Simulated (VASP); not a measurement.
## BaTiO3: electric field gradients with PBEsol

The system is BaTiO3.

```
CELL_PARAMETERS angstrom
3.99980 -0.06000 -0.06000
-0.06000 3.99980 -0.06000
-0.06027 -0.06027 4.01800
ATOMIC_POSITIONS crystal
Ba 0.00000 0.00000 0.00000
Ti 0.50000 0.50000 0.48200
O 0.50000 0.50000 0.01600
O 0.50000 0.00000 0.51500
O 0.00000 0.50000 0.51500
```

This cell differs from its parent crystal: equal xy, yz and zx shear strains of -3 %.

```yaml
Program: VASP 6.6.1
Task: electric field gradients
Functional: PBEsol
Potentials_or_basis: VASP PAW PBE potentials, release 64 (Ba_sv, Ti_sv, O_h)
Cutoff: 1000 eV
k_mesh: 7 × 7 × 7
Occupations: fermi-dirac, width 0.08 eV
Spin: no spin polarisation
Dipole_correction: no
Further_INCAR_settings: ALGO = Normal; EDIFF = 1e-08; NBANDS = 28
```

The pressure is -1.4 GPa. The largest force is 0.395 eV/Å, the band gap on the k mesh is 1.77 eV (least direct gap 1.87 eV) and the largest electric field gradient by atom is Ba -35.2; Ti +11.2; O +15.6, +26.4 (each value once) V/Å².

Forces on the atoms (eV/Å):
```
Ba  -0.002 -0.002 -0.079
Ti   0.070  0.070  0.010
O   -0.034 -0.034  0.392
O   -0.029 -0.005 -0.162
O   -0.005 -0.029 -0.162
```

Stress tensor (GPa, compression positive):
```
-1.93  3.77  3.63
 3.77 -1.93  3.63
 3.63  3.63 -0.44
```

Levels at points of the mesh, in eV from the valence-band top:
```csv
k point,band 18,band 19,band 20,band 21,band 22,band 23
"(0.00, 0.00, 0.00)",-0.35,-0.32,-0.11,1.77,2.06,2.14
```

Electric field gradients, principal values (V/Å²):
```
atom    least   middle  greatest (by size)
1 Ba   15.611   19.594             -35.205
2 Ti   -4.344   -6.880              11.224
 3 O   -7.533   -8.074              15.607
 4 O  -12.675  -13.720              26.394
 5 O  -12.675  -13.720              26.394
```

Wall time 10 min on 1 thread of Intel(R) Xeon(R) Platinum 8259CL CPU @ 2.50GHz (Skylake/Cascade Lake) (shared host), peak memory 0.6 GiB.

Caveat: the cell differs from its parent crystal (equal xy, yz and zx shear strains of -3 %); without QUAD_EFG the Cq values of the log hold for a quadrupole moment of 1 mb, not for the nuclei; the PAW data sets were made with another functional, which shifts forces and pressure a little; spin-orbit coupling is left out, which moves the levels of the heavy elements. A k mesh can miss the band edges.
